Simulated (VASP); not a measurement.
# In3Se (Amm2) in VASP: a series of runs, part 2 of 2

VASP 6.6.1. Earlier steps stand in the parts before.

### 3 Single point, PBEsol+D3(BJ) (all Se atoms moved +0.375 Å, as atom 4 along Cartesian [1 -1 0])

Input file INCAR:

```
SYSTEM = In3Se
ALGO = Normal
EDIFF = 1E-6
ENCUT = 500
GGA = PS
GGA_COMPAT = .FALSE.
ISIF = 2
ISMEAR = 0
IVDW = 12
LASPH = .TRUE.
LCHARG = .FALSE.
LREAL = .FALSE.
LWAVE = .FALSE.
NBANDS = 30
NELM = 120
PREC = Accurate
SIGMA = 0.15
```

Input file KPOINTS:

```
k-points
0
G
  10 10 10
  0 0 0
```

Input file POSCAR:

```
In3Se
1.0
    4.5878535042      0.0000000000      0.0000000000
    0.0000000000      4.5878535042      0.0000000000
    0.0000000000      0.0000000000      4.5878535042
In Se
3 1
Direct
    0.0000000000      0.5000000000      0.5000000000
    0.5000000000      0.0000000000      0.5000000000
    0.5000000000      0.5000000000      0.0000000000
    0.0577971905     -0.0577971905      0.0000000000
```

Potentials or basis: VASP PAW PBE potentials, release 64 (In_d, Se).

Started as:

```sh
cat potpaw_PBE.64/In_d/POTCAR potpaw_PBE.64/Se/POTCAR > POTCAR
mpirun -np 1 vasp_std > vasp.out
```

OUTCAR:

```text
SYSTEM = In3Se
   EDIFF = 1E-6
   ENCUT = 500
   GGA = PS
   ISIF = 2
   ISMEAR = 0
   IVDW = 12
   LASPH = .TRUE.
   LREAL = .FALSE.
   NELM = 120
   PREC = Accurate
 IVDW          = 12

 ion  position               nearest neighbor table
   1  0.000  0.500  0.500-   4 3.07   4 3.07   2 3.24   3 3.24   3 3.24   2 3.24   2 3.24   3 3.24
                             3 3.24   2 3.24
   2  0.500  0.000  0.500-   4 3.07   4 3.07   1 3.24   3 3.24   3 3.24   1 3.24   3 3.24   3 3.24
                             1 3.24   1 3.24
   3  0.500  0.500  0.000-   4 2.87   2 3.24   1 3.24   1 3.24   2 3.24   2 3.24   2 3.24   1 3.24
                             1 3.24   4 3.27   4 3.27
   4  0.058  0.942  0.000-   3 2.87   2 3.07   1 3.07   1 3.07   2 3.07   3 3.27   3 3.27

  LATTYP: Found a simple cubic cell.
 ALAT       =     4.5878535042

  Lattice vectors:

 A1 = (   4.5878535042,   0.0000000000,   0.0000000000)
 A2 = (   0.0000000000,   4.5878535042,   0.0000000000)
 A3 = (   0.0000000000,   0.0000000000,   4.5878535042)

Analysis of symmetry for initial positions (statically):
=====================================================================
 Subroutine PRICEL returns:
 Original cell was already a primitive cell.

 Routine SETGRP: Setting up the symmetry group for a
 simple cubic supercell.

 Subroutine GETGRP returns: Found  4 space group operations
 (whereof  4 operations were pure point group operations)
 out of a pool of 48 trial point group operations.

The static configuration has the point symmetry C_2v.

Analysis of symmetry for dynamics (positions and initial velocities):
=====================================================================
 Subroutine PRICEL returns:
 Original cell was already a primitive cell.

 Routine SETGRP: Setting up the symmetry group for a
 simple cubic supercell.

 Subroutine GETGRP returns: Found  4 space group operations
 (whereof  4 operations were pure point group operations)
 out of a pool of 48 trial point group operations.

The dynamic configuration has the point symmetry C_2v.

 Subroutine INISYM returns: Found  4 space group operations
 (whereof  4 operations are pure point group operations),
 and found     1 'primitive' translations

----------------------------------------------------------------------------------------

                                     Primitive cell

  volume of cell :      96.5670

  direct lattice vectors                    reciprocal lattice vectors
     4.587853504  0.000000000  0.000000000     0.217966855  0.000000000  0.000000000
     0.000000000  4.587853504  0.000000000     0.000000000  0.217966855  0.000000000
     0.000000000  0.000000000  4.587853504     0.000000000  0.000000000  0.217966855

  length of vectors
     4.587853504  4.587853504  4.587853504     0.217966855  0.217966855  0.217966855

  position of ions in fractional coordinates (direct lattice)
     0.000000000  0.500000000  0.500000000
     0.500000000  0.000000000  0.500000000
     0.500000000  0.500000000  0.000000000
     0.057797190  0.942202810  0.000000000

  ion indices of the primitive-cell ions
   primitive index   ion index
                 1           1
                 2           2
[... 25 lines left out ...]
 ===========================================

 Found    186 irreducible k-points:

 Following reciprocal coordinates:
            Coordinates               Weight
  0.000000  0.000000  0.000000      1.000000
  0.100000  0.000000  0.000000      4.000000
  0.000000  0.000000  0.100000      2.000000
  0.200000  0.000000  0.000000      4.000000
  0.000000  0.000000  0.200000      2.000000
  0.300000  0.000000  0.000000      4.000000
[... 16 lines left out ...]
  0.400000  0.100000  0.000000      4.000000
  0.000000  0.400000  0.100000      8.000000
 [... further k-points ...]
   k-points           NKPTS =    186   k-points in BZ     NKDIM =    186   number of bands    NBANDS=     30
   number of dos      NEDOS =    301   number of ions     NIONS =      4
   total plane-waves  NPLWV =  46656
   dimension x,y,z NGX =    36 NGY =   36 NGZ =   36
   dimension x,y,z NGXF=    72 NGYF=   72 NGZF=   72
   ions per type =               3   1
   NGX,Y,Z   is equivalent  to a cutoff of  13.04, 13.04, 13.04 a.u.
   NGXF,Y,Z  is equivalent  to a cutoff of  26.09, 26.09, 26.09 a.u.
 SYSTEM =  In3Se
   PREC   = accura    normal or accurate (medium, high low for compatibility)
   ISTART =      0    job   : 0-new  1-cont  2-samecut
   ICHARG =      2    charge: 1-file 2-atom 10-const
   ISPIN  =      1    spin polarized calculation?
   LNONCOLLINEAR =      F non collinear calculations
   LSORBIT =      F    spin-orbit coupling
   LASPH  =      T    aspherical Exc in radial PAW
   ENCUT  =  500.0 eV  36.75 Ry    6.06 a.u.   8.36  8.36  8.36*2*pi/ulx,y,z
   NELM   =    120;   NELMIN=  2; NELMDL= -5     # of ELM steps
   EDIFF  = 0.1E-05   stopping-criterion for ELM
   LREAL  =      F    real-space projection
   EDIFFG = 0.1E-04   stopping-criterion for IOM
   NSW    =      0    number of steps for IOM
   IBRION =     -1    ionic relax: 0-MD 1-quasi-New 2-CG
   NFREE  =      0    steps in history (QN), initial steepest desc. (CG)
   ISIF   =      2    stress and relaxation
   ISYM   =      2    0-nonsym 1-usesym 2-fastsym
   POTIM  = 0.5000    time-step for ionic-motion
   TEBEG  =    0.0;   TEEND  =   0.0 temperature during run
   PSTRESS=    0.0 pullay stress
   NELECT =      45.0000    total number of electrons
   NUPDOWN=      -1.0000    fix difference up-down
   EMIN   =  10.00;   EMAX   =-10.00  energy-range for DOS
   EFERMI =   0.00;   METHOD = LEGACY
   ISMEAR =     0;   SIGMA  =   0.15  broadening in eV -4-tet -1-fermi 0-gaus
   EFERMI_NEDOS =   21; number of points for ismear=-14 and -15
   IALGO  =     38    algorithm
   IMIX   =      4    mixing-type and parameters
     AMIX     =   0.40;   BMIX     =  1.00
     AMIX_MAG =   1.60;   BMIX_MAG =  1.00
  volume/ion in A,a.u.               =      24.14       162.92
  Fermi-wavevector in a.u.,A,eV,Ry     =   1.269218  2.398474 21.917810  1.610914
  Thomas-Fermi vector in A             =   2.402271
   LORBIT       =      0    0 simple, 1 ext, 2 COOP (PROOUT), +10 PAW based schemes
   GGA     = PS    functional components
   LHFCALC =     F    Hartree Fock is set to
   AEXX    =    0.0000 exact exchange contribution
   IVDW    =    12    specifies the selected vdW correction
   LEPSILON=     F    determine dielectric tensor
   LRPA    =     F    only Hartree local field effects (RPA)
 non-spin polarized calculation
 Gauss-broadening in eV      SIGMA  =   0.15
  energy-cutoff  :      500.00
  volume of cell :       96.57
 maximum number of plane-waves:      2477
 NGX is ok and might be reduce to    36
   NGX = 17   NGY = 17   NGZ = 17

 number of electron      44.9999975 magnetization

 Free energy of the ion-electron system (eV)
  ---------------------------------------------------
  ext. energy  EPLUGINS =         0.00000000
  ---------------------------------------------------
  free energy    TOTEN  =       -13.16201327 eV

  energy without entropy =      -13.14374427  energy(sigma->0) =      -13.15287877

 E-fermi :   7.3284     XC(G=0): -10.5321

 val. band max:        7.3220931028   @ k =  -0.3000   0.4000   0.1000
 cond. band min:       7.3338932830   @ k =   0.4000   0.1000   0.0000
 fundamental gap:      0.0118001802
 Fermi energy:         7.3283686084

 k-point     1 :       0.0000    0.0000    0.0000
  band No.  band energies     occupation
      1      -7.6213      2.00000
      2      -7.5425      2.00000
      3      -7.5380      2.00000
      4      -7.5316      2.00000
      5      -7.3812      2.00000
      6      -7.3677      2.00000
[... 781 lines left out ...]
     29      13.0241      0.00000
     30      13.4931      0.00000

 [... further k-points ...]

------------------------ aborting loop because EDIFF is reached ----------------------------------------

 Edisp (eV)   -1.48018

 E8    (eV) :    -1.0421

  FORCE on cell =-STRESS in cart. coord.  units (eV):
  Direction    XX          YY          ZZ          XY          YZ          ZX
  --------------------------------------------------------------------------------------
  -------------------------------------------------------------------------------------
  Total       0.41044     0.41044     0.72097     0.09318     0.00000     0.00000
  in kB       6.80983     6.80983    11.96181     1.54599     0.00000     0.00000
  external pressure =        8.53 kB  Pullay stress =        0.00 kB

 VOLUME and BASIS-vectors are now :
 -----------------------------------------------------------------------------
  energy-cutoff  :      500.00
  volume of cell :       96.57
      direct lattice vectors                 reciprocal lattice vectors
     4.587853504  0.000000000  0.000000000     0.217966855  0.000000000  0.000000000
     0.000000000  4.587853504  0.000000000     0.000000000  0.217966855  0.000000000
     0.000000000  0.000000000  4.587853504     0.000000000  0.000000000  0.217966855

 POSITION                                       TOTAL-FORCE (eV/Angst)
 -----------------------------------------------------------------------------------
      0.00000      2.29393      2.29393        -0.245114     -0.197461      0.000000
      2.29393      0.00000      2.29393         0.197461      0.245114      0.000000
      2.29393      2.29393      0.00000         0.282764     -0.282764      0.000000
      0.26517      4.32269      0.00000        -0.235111      0.235111      0.000000
 -----------------------------------------------------------------------------------
    total drift:                                0.000092     -0.000092      0.000000

  FREE ENERGIE OF THE ION-ELECTRON SYSTEM (eV)
  ---------------------------------------------------
  free  energy   TOTEN  =       -14.6421942805 eV

  energy  without entropy=      -14.6239252828  energy(sigma->0) =      -14.63305978
```

OSZICAR:

```text
N       E                     dE             d eps       ncg     rms          rms(c)
DAV:   1     0.405987785110E+03    0.40599E+03   -0.20736E+04 11166   0.190E+03
DAV:   2     0.281349935880E+02   -0.37785E+03   -0.36940E+03 11190   0.449E+02
DAV:   3    -0.116357216739E+02   -0.39771E+02   -0.38589E+02 13758   0.162E+02
DAV:   4    -0.133333557842E+02   -0.16976E+01   -0.16933E+01 12934   0.354E+01
DAV:   5    -0.134049851763E+02   -0.71629E-01   -0.71623E-01 16104   0.619E+00    0.541E+00
DAV:   6    -0.131815752825E+02    0.22341E+00   -0.57253E-01 15260   0.976E+00    0.319E+00
DAV:   7    -0.131660621176E+02    0.15513E-01   -0.13425E-01 15556   0.287E+00    0.952E-01
DAV:   8    -0.131624983335E+02    0.35638E-02   -0.12015E-02 16464   0.856E-01    0.334E-01
DAV:   9    -0.131620228725E+02    0.47546E-03   -0.20698E-03 16190   0.371E-01    0.134E-01
DAV:  10    -0.131620154120E+02    0.74606E-05   -0.23504E-04 16352   0.174E-01    0.579E-02
DAV:  11    -0.131620163261E+02   -0.91412E-06   -0.53882E-05 17806   0.619E-02    0.118E-02
DAV:  12    -0.131620134216E+02    0.29045E-05   -0.12365E-05 16412   0.446E-02    0.482E-03
DAV:  13    -0.131620132719E+02    0.14963E-06   -0.65747E-07  7820   0.621E-03
   1 F= -.14642194E+02 E0= -.14633060E+02  d E =-.182690E-01
```

It took 9.8 min on 1 thread of Oxide Virtual Turin-like, shared host; peak memory 0.49 GiB.

Results:

```
Free energy                : -14.6422 eV
Pressure                   : 0.9 GPa
Largest force              : 0.400 eV/Å
Band gap on the k mesh     : zero (an odd number of electrons rules out a gap without spin polarisation)
Dispersion energy per atom : -0.370 eV
```

Forces in eV/Å, atoms in the order of the input:
```
In  -0.245 -0.197  0.000
In   0.197  0.245  0.000
In   0.283 -0.283  0.000
Se  -0.235  0.235  0.000
```

Caveat: the cell differs from its parent crystal (all Se atoms moved +0.375 Å, as atom 4 along Cartesian [1 -1 0]); the PAW data sets were made with another functional, which shifts forces and pressure a little; spin-orbit coupling is left out, which moves the levels of the heavy elements.

### 4 Single point, PBEsol+D3(BJ) (all Se atoms moved -0.250 Å, as atom 4 along Cartesian [1 -1 0])

Input file INCAR:

```
  PREC = Accurate
  ENCUT = 500
  EDIFF = 1E-6
  ISMEAR = 0
  SIGMA = 0.15
  LREAL = False
  LASPH = True
  NELM = 120
  ALGO = Normal
  ISIF = 2
  LWAVE = False
  LCHARG = False
  GGA = PS
  IVDW = 12
  NBANDS = 30
  GGA_COMPAT = False
```

Input file KPOINTS:

```
regular mesh
0
Gamma
  10 10 10
```

Edit POSCAR of step 3 so:

```diff
@@ -11,2 +11,2 @@
     0.5000000000      0.5000000000      0.0000000000
-    0.0577971905     -0.0577971905      0.0000000000
+   -0.0385314603      0.0385314603      0.0000000000
```

Started as:

```sh
cat potpaw_PBE.64/In_d/POTCAR potpaw_PBE.64/Se/POTCAR > POTCAR
mpirun -np 1 vasp_std > vasp.out
```

Run time: 9.8 min. Hardware: 1 thread of Oxide Virtual Turin-like, shared host; peak memory 0.49 GiB.

It converged, with:

- Free energy: -14.6725 eV
- Pressure: 0.4 GPa
- Largest force: 0.210 eV/Å
- Band gap on the k mesh: zero (an odd number of electrons rules out a gap without spin polarisation)
- Dispersion energy per atom: -0.370 eV

Forces on the atoms (eV/Å):
```
In   0.155  0.125  0.000
In  -0.125 -0.155  0.000
In  -0.148  0.148  0.000
Se   0.119 -0.119  0.000
```

Stress tensor (GPa, compression positive):
```
0.27 0.12 0.00
0.12 0.27 0.00
0.00 0.00 0.54
```

Levels at points of the mesh, in eV from the Fermi level:
```
           k point  band 19  band 20  band 21  band 22  band 23  band 24  band 25  band 26
(0.00, 0.00, 0.00)    -3.90    -3.90    -2.01    -1.98     1.21     1.25     1.28     4.40
(0.50, 0.00, 0.00)    -2.97    -2.93    -1.32    -1.21    -0.27    -0.13     1.17     4.18
(0.00, 0.00, 0.50)    -2.91    -2.91    -1.37    -1.25    -0.28    -0.06     1.14     4.23
(0.50, 0.50, 0.00)    -6.07    -2.38    -1.15    -0.50    -0.48     1.71     1.75     1.79
(0.00, 0.50, 0.50)    -6.14    -2.45    -0.96    -0.51    -0.47     1.70     1.78     1.80
(0.50, 0.50, 0.50)    -4.96    -4.45    -4.20    -4.20    -3.74     3.47     3.48     3.55
```

Caveat: the cell differs from its parent crystal (all Se atoms moved -0.250 Å, as atom 4 along Cartesian [1 -1 0]); the PAW data sets were made with another functional, which shifts forces and pressure a little; spin-orbit coupling is left out, which moves the levels of the heavy elements.

### 5 The runs side by side

```tsv
cell	gap on the mesh (eV)	pressure (GPa)	largest force (eV/Å)
as given, atomic positions A	none	1.6	0.72
as given, atomic positions B	none	0.9	0.40
as given, atomic positions C	none	0.4	0.21
```

Alike in all rows: task single point; level PBEsol+D3(BJ); potentials or basis VASP PAW PBE potentials, release 64 (In_d, Se); no spin polarisation; k mesh 10 × 10 × 10; cutoff (eV) 500; smearing gaussian 0.15 eV.

Caveats: the PAW data sets were made with another functional, which shifts forces and pressure a little; spin-orbit coupling is left out, which moves the levels of the heavy elements.

Absolute energies hang on the potentials; compare differences alone.
